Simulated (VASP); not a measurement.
# Li3GeN2 (P4/mmm) in VASP: single point with PBE

Aim: the single point of Li3GeN2 with PBE.

All numbers are computed with VASP 6.6.1; they aren't measurements. Logs are shortened: lines on timing, memory, paths and dates and some standing lists are left out, and cuts for length are marked.

**1. The cell of the first run**

It takes space group P4/mmm (No. 123, tetragonal). The conventional cell has a = 3.790 Å, b = 3.790 Å, c = 8.446 Å, α = 90.00°, β = 90.00°, γ = 90.00°. Li (site symmetry 4/mmm) has 6 Li at 3.19 to 3.79 Å within 4.2 Å. Li (site symmetry 4mm) has 1 Li at 2.07 Å and 4 N at 2.16 Å within 2.7 Å. Within 2.5 Å of Ge (site symmetry 4/mmm) lie 4 N at 1.89 Å. Within 2.5 Å of N (site symmetry mmm) lie 2 Ge at 1.89 Å and 4 Li at 2.16 Å.

The cell was generated, and may not be a known phase.

**2. Single point, PBE**

INCAR

```
ALGO = Normal
EDIFF = 1E-6
ENCUT = 750
GGA = PE
GGA_COMPAT = F
ISIF = 2
ISMEAR = 0
LASPH = T
LCHARG = T
LELF = T
LREAL = F
LVHAR = T
LWAVE = F
NBANDS = 26
NELM = 120
PREC = Accurate
SIGMA = 0.2
```

KPOINTS

```
k-points
0
Gamma
  5 5 2
```

POSCAR

```
Li3GeN2
1.0
    3.7899618895      0.0000000000      0.0000000000
    0.0000000000      3.7899618895      0.0000000000
    0.0000000000      0.0000000000      8.4457942035
Li Ge N
3 1 2
Direct
    0.5000000000      0.5000000000      0.0000000000
    0.5000000000      0.5000000000      0.3775329525
    0.5000000000      0.5000000000      0.6224670475
    0.0000000000      0.0000000000      0.5000000000
    0.5000000000      0.0000000000      0.5000000000
    0.0000000000      0.5000000000      0.5000000000
```

Potentials or basis: VASP PAW PBE potentials, release 64 (Li_sv, Ge_d, N).

Run with:

```
cat potpaw_PBE.64/Li_sv/POTCAR potpaw_PBE.64/Ge_d/POTCAR potpaw_PBE.64/N/POTCAR > POTCAR
mpirun -np 1 vasp_std > vasp.out
```

OUTCAR:

```text
EDIFF = 1E-6
   ENCUT = 750
   GGA = PE
   ISIF = 2
   ISMEAR = 0
   LASPH = T
   LREAL = F
   NELM = 120
   PREC = Accurate

 ion  position               nearest neighbor table
   1  0.500  0.500  0.000-
   2  0.500  0.500  0.378-   3 2.07   5 2.16   6 2.16   5 2.16   6 2.16
   3  0.500  0.500  0.622-   2 2.07   5 2.16   6 2.16   5 2.16   6 2.16
   4  0.000  0.000  0.500-   5 1.89   6 1.89   6 1.89   5 1.89
   5  0.500  0.000  0.500-   4 1.89   4 1.89   2 2.16   2 2.16   3 2.16   3 2.16
   6  0.000  0.500  0.500-   4 1.89   4 1.89   2 2.16   3 2.16   2 2.16   3 2.16

  LATTYP: Found a simple tetragonal cell.
 ALAT       =     3.7899618895
 C/A-ratio  =     2.2284641508

  Lattice vectors:

 A1 = (   3.7899618895,   0.0000000000,   0.0000000000)
 A2 = (   0.0000000000,   3.7899618895,   0.0000000000)
 A3 = (   0.0000000000,   0.0000000000,   8.4457942035)

Analysis of symmetry for initial positions (statically):
=====================================================================
 Subroutine PRICEL returns:
 Original cell was already a primitive cell.

 Routine SETGRP: Setting up the symmetry group for a
 simple tetragonal supercell.

 Subroutine GETGRP returns: Found 16 space group operations
 (whereof 16 operations were pure point group operations)
 out of a pool of 16 trial point group operations.

The static configuration has the point symmetry D_4h.

Analysis of symmetry for dynamics (positions and initial velocities):
=====================================================================
 Subroutine PRICEL returns:
 Original cell was already a primitive cell.

 Routine SETGRP: Setting up the symmetry group for a
 simple tetragonal supercell.

 Subroutine GETGRP returns: Found 16 space group operations
 (whereof 16 operations were pure point group operations)
 out of a pool of 16 trial point group operations.

The dynamic configuration has the point symmetry D_4h.

 Subroutine INISYM returns: Found 16 space group operations
 (whereof 16 operations are pure point group operations),
 and found     1 'primitive' translations

----------------------------------------------------------------------------------------

                                     Primitive cell

  volume of cell :     121.3138
[... 83 lines left out ...]
   NELM   =    120;   NELMIN=  2; NELMDL= -5     # of ELM steps
   EDIFF  = 0.1E-05   stopping-criterion for ELM
   LREAL  =      F    real-space projection
   EDIFFG = 0.1E-04   stopping-criterion for IOM
   NSW    =      0    number of steps for IOM
   IBRION =     -1    ionic relax: 0-MD 1-quasi-New 2-CG
   NFREE  =      0    steps in history (QN), initial steepest desc. (CG)
   ISIF   =      2    stress and relaxation
   ISYM   =      2    0-nonsym 1-usesym 2-fastsym
   POTIM  = 0.5000    time-step for ionic-motion
   TEBEG  =    0.0;   TEEND  =   0.0 temperature during run
   PSTRESS=    0.0 pullay stress
   NELECT =      33.0000    total number of electrons
   NUPDOWN=      -1.0000    fix difference up-down
   EMIN   =  10.00;   EMAX   =-10.00  energy-range for DOS
   EFERMI =   0.00;   METHOD = LEGACY
   ISMEAR =     0;   SIGMA  =   0.20  broadening in eV -4-tet -1-fermi 0-gaus
   EFERMI_NEDOS =   21; number of points for ismear=-14 and -15
   IALGO  =     38    algorithm
   IMIX   =      4    mixing-type and parameters
     AMIX     =   0.40;   BMIX     =  1.00
     AMIX_MAG =   1.60;   BMIX_MAG =  1.00
  volume/ion in A,a.u.               =      20.22       136.44
  Fermi-wavevector in a.u.,A,eV,Ry     =   1.060741  2.004510 15.308892  1.125172
  Thomas-Fermi vector in A             =   2.196133
   LORBIT       =      0    0 simple, 1 ext, 2 COOP (PROOUT), +10 PAW based schemes
   GGA     = PE    functional components
   LHFCALC =     F    Hartree Fock is set to
   AEXX    =    0.0000 exact exchange contribution
   IVDW    =     0    specifies the selected vdW correction
   LEPSILON=     F    determine dielectric tensor
   LRPA    =     F    only Hartree local field effects (RPA)
 non-spin polarized calculation
 Gauss-broadening in eV      SIGMA  =   0.20
  energy-cutoff  :      750.00
  volume of cell :      121.31
 maximum number of plane-waves:      5697
 NGX is ok and might be reduce to    36

 number of electron      32.9999995 magnetization

 Free energy of the ion-electron system (eV)
  ---------------------------------------------------
  ext. energy  EPLUGINS =         0.00000000
  ---------------------------------------------------
  free energy    TOTEN  =       -25.33825352 eV

  energy without entropy =      -25.29627454  energy(sigma->0) =      -25.31726403

 E-fermi :   1.2259     XC(G=0):  -7.2182

 val. band max:        1.2170874993   @ k =   0.4000   0.2000   0.0000
 cond. band min:       1.5320203824   @ k =   0.4000   0.2000   0.5000
 fundamental gap:      0.3149328831
 Fermi energy:         1.2258817849

 k-point     1 :       0.0000    0.0000    0.0000
  band No.  band energies     occupation
      1     -47.0304      2.00000
      2     -44.4025      2.00000
      3     -44.2772      2.00000
      4     -23.8980      2.00000
      5     -23.7413      2.00000
      6     -23.7309      2.00000
[... 337 lines left out ...]
     25       7.3789      0.00000
     26       8.5931      0.00000

------------------------ aborting loop because EDIFF is reached ----------------------------------------

  FORCE on cell =-STRESS in cart. coord.  units (eV):
  Direction    XX          YY          ZZ          XY          YZ          ZX
  --------------------------------------------------------------------------------------
  -------------------------------------------------------------------------------------
  Total        0.2112562      0.2112562      0.2475947      0.0000000      0.0000000      0.0000000
  in kB        2.7900363      2.7900363      3.2699544      0.0000000      0.0000000      0.0000000
  external PRESSURE =       2.9500090 kB  Pullay stress =       0.0000000 kB

 VOLUME and BASIS-vectors are now :
 -----------------------------------------------------------------------------
  energy-cutoff  :      750.00
  volume of cell :      121.31
      direct lattice vectors                 reciprocal lattice vectors
     3.789961889  0.000000000  0.000000000     0.263854896  0.000000000  0.000000000
     0.000000000  3.789961889  0.000000000     0.000000000  0.263854896  0.000000000
     0.000000000  0.000000000  8.445794204     0.000000000  0.000000000  0.118402127

 POSITION                                       TOTAL-FORCE (eV/Angst)
 -----------------------------------------------------------------------------------
      1.89498      1.89498      0.00000         0.000000      0.000000      0.000000
      1.89498      1.89498      3.18857         0.000000      0.000000      0.068767
      1.89498      1.89498      5.25723        -0.000000     -0.000000     -0.068767
      0.00000      0.00000      4.22290         0.000000      0.000000      0.000000
      1.89498      0.00000      4.22290         0.000000      0.000000      0.000000
      0.00000      1.89498      4.22290         0.000000      0.000000      0.000000
 -----------------------------------------------------------------------------------
    total drift:                                0.000000      0.000000      0.000000

  FREE ENERGIE OF THE ION-ELECTRON SYSTEM (eV)
  ---------------------------------------------------
  free  energy   TOTEN  =       -25.3382535165 eV

  energy  without entropy=      -25.2962745440  energy(sigma->0) =      -25.31726403
```

stdout:

```text
POSCAR found type information on POSCAR LiGeN
 POSCAR found :  3 types and       6 ions
 scaLAPACK will be used
 LDA part: xc-table for (Slater+PW92), standard interpolation
 POSCAR, INCAR and KPOINTS ok, starting setup
 FFT: planning ... GRIDC
 FFT: planning ... GRID_SOFT
 FFT: planning ... GRID
 WAVECAR not read
 entering main loop
```

Wall time 1.9 min (1 thread of Intel Xeon 8481C, shared host); peak memory 0.33 GiB.

Results:

```yaml
Free_energy: -25.3383 eV
Pressure: 0.3 GPa
Largest_force: 0.069 eV/Å
Band_gap_on_the_k_mesh: zero (an odd number of electrons rules out a gap without spin polarisation)
```

Forces in eV/Å, atoms in the order of the input:
```
Li   0.000  0.000  0.000
Li   0.000  0.000  0.069
Li   0.000  0.000 -0.069
Ge   0.000  0.000  0.000
N    0.000  0.000  0.000
N    0.000  0.000  0.000
```

Caveat: the k points lie up to 0.37 Å⁻¹ apart, too coarse for converged energies and pressures of a metal; an odd number of electrons without spin polarisation forces a metal; a magnetic or distorted state may lie lower.

The gap in the log of VASP goes by the Fermi energy; the results here count the filled bands.